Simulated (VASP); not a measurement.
# BeSn2S3 (P-62m) in VASP: single point with PBE

Aim: the single point of BeSn2S3 with PBE.

Everything below comes from runs of VASP 6.6.1. Logs are shortened: lines on timing, memory, paths and dates and some standing lists are left out, and cuts for length are marked.

## 1. The cell of the first run

It takes space group P-62m (No. 189, hexagonal). Conventional cell: a = 6.395 Å, b = 6.395 Å, c = 3.495 Å, α = 90.00°, β = 90.00°, γ = 120.00°. Within 3.3 Å of Be (site symmetry -62m) lie 6 S at 2.51 Å. Within 3.8 Å of Sn (site symmetry -6) lie 6 S at 2.90 Å and 5 Sn at 3.49 to 3.69 Å and 3 Be at 3.69 Å. S (site symmetry m2m) has 2 Be at 2.51 Å and 4 Sn at 2.90 Å and 2 S at 3.11 Å within 3.3 Å.

The cell was generated, and may not be a known phase.

## 2. Single point, PBE

File INCAR:

```
  ALGO = Normal
  EDIFF = 1E-6
  ENCUT = 600
  GGA = PE
  GGA_COMPAT = F
  ISIF = 2
  ISMEAR = 0
  LASPH = T
  LCHARG = F
  LREAL = F
  LWAVE = F
  NBANDS = 33
  NELM = 120
  PREC = Accurate
  SIGMA = 0.15
```

File KPOINTS:

```
k-points
0
Gamma
  3 3 3
```

File POSCAR:

```
BeSn2S3
1.0
    6.3947784861      0.0000000000      0.0000000000
   -3.1973892431      5.5380406206      0.0000000000
    0.0000000000      0.0000000000      3.4947662184
Be Sn S
1 2 3
Direct
    0.0000000000      0.0000000000      0.0000000000
    0.3333333333      0.6666666667      0.0000000000
    0.6666666667      0.3333333333      0.0000000000
    0.2808136613      0.0000000000      0.5000000000
    0.0000000000      0.2808136613      0.5000000000
    0.7191863387      0.7191863387      0.5000000000
```

Potentials or basis: VASP PAW PBE potentials, release 64 (Be, Sn_d, S).

On the command line:

```
$ cat potpaw_PBE.64/Be/POTCAR potpaw_PBE.64/Sn_d/POTCAR potpaw_PBE.64/S/POTCAR > POTCAR
$ mpirun -np 1 vasp_std > vasp.out
```

OUTCAR:

```text
EDIFF = 1E-6
   ENCUT = 600
   GGA = PE
   ISIF = 2
   ISMEAR = 0
   LASPH = T
   LREAL = F
   NELM = 120
   PREC = Accurate

 ion  position               nearest neighbor table
   1  0.000  0.000  0.000-   4 2.51   4 2.51   6 2.51   6 2.51   5 2.51   5 2.51
   2  0.333  0.667  0.000-   4 2.90   4 2.90   5 2.90   5 2.90   6 2.90   6 2.90   3 3.69   3 3.69
                             3 3.69
   3  0.667  0.333  0.000-   5 2.90   5 2.90   4 2.90   4 2.90   6 2.90   6 2.90   2 3.69   2 3.69
                             2 3.69
   4  0.281  0.000  0.500-   1 2.51   1 2.51   2 2.90   2 2.90   3 2.90   3 2.90
   5  0.000  0.281  0.500-   1 2.51   1 2.51   3 2.90   3 2.90   2 2.90   2 2.90
   6  0.719  0.719  0.500-   1 2.51   1 2.51   2 2.90   2 2.90   3 2.90   3 2.90

  LATTYP: Found a hexagonal cell.
 ALAT       =     6.3947784861
 C/A-ratio  =     0.5465030925

  Lattice vectors:

 A1 = (   6.3947784861,   0.0000000000,   0.0000000000)
 A2 = (  -3.1973892431,   5.5380406206,   0.0000000000)
 A3 = (   0.0000000000,   0.0000000000,   3.4947662184)

Analysis of symmetry for initial positions (statically):
=====================================================================
 Subroutine PRICEL returns:
 Original cell was already a primitive cell.

 Routine SETGRP: Setting up the symmetry group for a
 hexagonal supercell.

 Subroutine GETGRP returns: Found 12 space group operations
 (whereof 12 operations were pure point group operations)
 out of a pool of 24 trial point group operations.

The static configuration has the point symmetry D_3h.

Analysis of symmetry for dynamics (positions and initial velocities):
=====================================================================
 Subroutine PRICEL returns:
 Original cell was already a primitive cell.

 Routine SETGRP: Setting up the symmetry group for a
 hexagonal supercell.

 Subroutine GETGRP returns: Found 12 space group operations
 (whereof 12 operations were pure point group operations)
 out of a pool of 24 trial point group operations.

The dynamic configuration has the point symmetry D_3h.

 Subroutine INISYM returns: Found 12 space group operations
 (whereof 12 operations are pure point group operations),
 and found     1 'primitive' translations

----------------------------------------------------------------------------------------
[... 82 lines left out ...]
   EDIFF  = 0.1E-05   stopping-criterion for ELM
   LREAL  =      F    real-space projection
   EDIFFG = 0.1E-04   stopping-criterion for IOM
   NSW    =      0    number of steps for IOM
   IBRION =     -1    ionic relax: 0-MD 1-quasi-New 2-CG
   NFREE  =      0    steps in history (QN), initial steepest desc. (CG)
   ISIF   =      2    stress and relaxation
   ISYM   =      2    0-nonsym 1-usesym 2-fastsym
   POTIM  = 0.5000    time-step for ionic-motion
   TEBEG  =    0.0;   TEEND  =   0.0 temperature during run
   PSTRESS=    0.0 pullay stress
   NELECT =      48.0000    total number of electrons
   NUPDOWN=      -1.0000    fix difference up-down
   EMIN   =  10.00;   EMAX   =-10.00  energy-range for DOS
   EFERMI =   0.00;   METHOD = LEGACY
   ISMEAR =     0;   SIGMA  =   0.15  broadening in eV -4-tet -1-fermi 0-gaus
   EFERMI_NEDOS =   21; number of points for ismear=-14 and -15
   IALGO  =     38    algorithm
   IMIX   =      4    mixing-type and parameters
     AMIX     =   0.40;   BMIX     =  1.00
     AMIX_MAG =   1.60;   BMIX_MAG =  1.00
  volume/ion in A,a.u.               =      20.63       139.20
  Fermi-wavevector in a.u.,A,eV,Ry     =   1.193865  2.256078 19.392578  1.425314
  Thomas-Fermi vector in A             =   2.329869
   LORBIT       =      0    0 simple, 1 ext, 2 COOP (PROOUT), +10 PAW based schemes
   GGA     = PE    functional components
   LHFCALC =     F    Hartree Fock is set to
   AEXX    =    0.0000 exact exchange contribution
   IVDW    =     0    specifies the selected vdW correction
   LEPSILON=     F    determine dielectric tensor
   LRPA    =     F    only Hartree local field effects (RPA)
 non-spin polarized calculation
 Gauss-broadening in eV      SIGMA  =   0.15
  energy-cutoff  :      600.00
  volume of cell :      123.77
 maximum number of plane-waves:      4152
 NGX is ok and might be reduce to    54

 number of electron      48.0000009 magnetization

 Free energy of the ion-electron system (eV)
  ---------------------------------------------------
  ext. energy  EPLUGINS =         0.00000000
  ---------------------------------------------------
  free energy    TOTEN  =       -24.70940636 eV

  energy without entropy =      -24.70200279  energy(sigma->0) =      -24.70570458

 E-fermi :   6.6377     XC(G=0):  -9.9945

 val. band max:        6.6350933675   @ k =   0.3333   0.3333   0.0000
 cond. band min:       6.9387069024   @ k =   0.0000   0.0000   0.3333
 fundamental gap:      0.3036135349
 Fermi energy:         6.6377400149

 k-point     1 :       0.0000    0.0000    0.0000
  band No.  band energies     occupation
      1     -15.1384      2.00000
      2     -15.1152      2.00000
      3     -15.1133      2.00000
      4     -15.1133      2.00000
      5     -15.0957      2.00000
      6     -15.0957      2.00000
[... 205 lines left out ...]
     32      11.6975      0.00000
     33      11.6984      0.00000

------------------------ aborting loop because EDIFF is reached ----------------------------------------

  FORCE on cell =-STRESS in cart. coord.  units (eV):
  Direction    XX          YY          ZZ          XY          YZ          ZX
  --------------------------------------------------------------------------------------
  -------------------------------------------------------------------------------------
  Total       -0.0461034     -0.0461034     -0.2391547      0.0000000     -0.0000000      0.0000000
  in kB       -0.5968209     -0.5968209     -3.0959207      0.0000000     -0.0000000      0.0000000
  external PRESSURE =      -1.4298541 kB  Pullay stress =       0.0000000 kB

 VOLUME and BASIS-vectors are now :
 -----------------------------------------------------------------------------
  energy-cutoff  :      600.00
  volume of cell :      123.77
      direct lattice vectors                 reciprocal lattice vectors
     6.394778486  0.000000000  0.000000000     0.156377582  0.090284639  0.000000000
    -3.197389243  5.538040621  0.000000000     0.000000000  0.180569279  0.000000000
     0.000000000  0.000000000  3.494766218     0.000000000  0.000000000  0.286142173

 POSITION                                       TOTAL-FORCE (eV/Angst)
 -----------------------------------------------------------------------------------
      0.00000      0.00000      0.00000        -0.000000     -0.000000     -0.000000
     -0.00000      3.69203      0.00000        -0.000000     -0.000000     -0.000000
      3.19739      1.84601      0.00000         0.000000     -0.000000     -0.000000
      1.79574      0.00000      1.74738        -0.003119     -0.000000      0.000000
     -0.89787      1.55516      1.74738         0.001560     -0.002702      0.000000
      2.29952      3.98288      1.74738         0.001560      0.002702     -0.000000
 -----------------------------------------------------------------------------------
    total drift:                               -0.000000     -0.000000      0.000000

  FREE ENERGIE OF THE ION-ELECTRON SYSTEM (eV)
  ---------------------------------------------------
  free  energy   TOTEN  =       -24.7094063637 eV

  energy  without entropy=      -24.7020027896  energy(sigma->0) =      -24.70570458
```

OSZICAR:

```text
N       E                     dE             d eps       ncg     rms          rms(c)
DAV:   1     0.471149111342E+03    0.47115E+03   -0.24102E+04   428   0.200E+03
DAV:   2     0.471794264837E+02   -0.42397E+03   -0.40459E+03   396   0.527E+02
DAV:   3    -0.217250075452E+02   -0.68904E+02   -0.65866E+02   505   0.169E+02
DAV:   4    -0.255564730443E+02   -0.38315E+01   -0.37857E+01   488   0.404E+01
DAV:   5    -0.256897377383E+02   -0.13326E+00   -0.13317E+00   560   0.821E+00    0.108E+01
DAV:   6    -0.247150227977E+02    0.97471E+00   -0.16125E+00   543   0.755E+00    0.709E+00
DAV:   7    -0.247127272076E+02    0.22956E-02   -0.42164E-01   480   0.249E+00    0.336E+00
DAV:   8    -0.247100419530E+02    0.26853E-02   -0.41665E-02   512   0.145E+00    0.255E-01
DAV:   9    -0.247091343437E+02    0.90761E-03   -0.53894E-03   520   0.523E-01    0.118E-01
DAV:  10    -0.247093690899E+02   -0.23475E-03   -0.81311E-04   496   0.144E-01    0.636E-02
DAV:  11    -0.247094081417E+02   -0.39052E-04   -0.82666E-05   560   0.485E-02    0.271E-02
DAV:  12    -0.247094061939E+02    0.19478E-05   -0.95734E-06   432   0.171E-02    0.137E-02
DAV:  13    -0.247094063637E+02   -0.16986E-06   -0.41600E-06   408   0.147E-02
   1 F= -.24709406E+02 E0= -.24705705E+02  d E =-.740357E-02
```

Run time: 28 s. Hardware: 1 thread of Intel Xeon (Emerald Rapids), shared host; peak memory 0.27 GiB.

Results:

- Free energy: -24.7094 eV
- Pressure: -0.1 GPa
- Largest force: 0.003 eV/Å
- Band gap on the k mesh: zero (bands 24 and 25 overlap by 1.13 eV)

Forces in eV/Å, atoms in the order of the input:
```
Be   0.000  0.000  0.000
Sn   0.000  0.000  0.000
Sn   0.000  0.000  0.000
S   -0.003  0.000  0.000
S    0.002 -0.003  0.000
S    0.002  0.003  0.000
```

Caveat: the k points lie up to 0.60 Å⁻¹ apart, too coarse for converged energies and pressures of a metal; spin-orbit coupling is left out, which moves the levels of the heavy elements.

The gap in the log of VASP goes by the Fermi energy; the results here count the filled bands.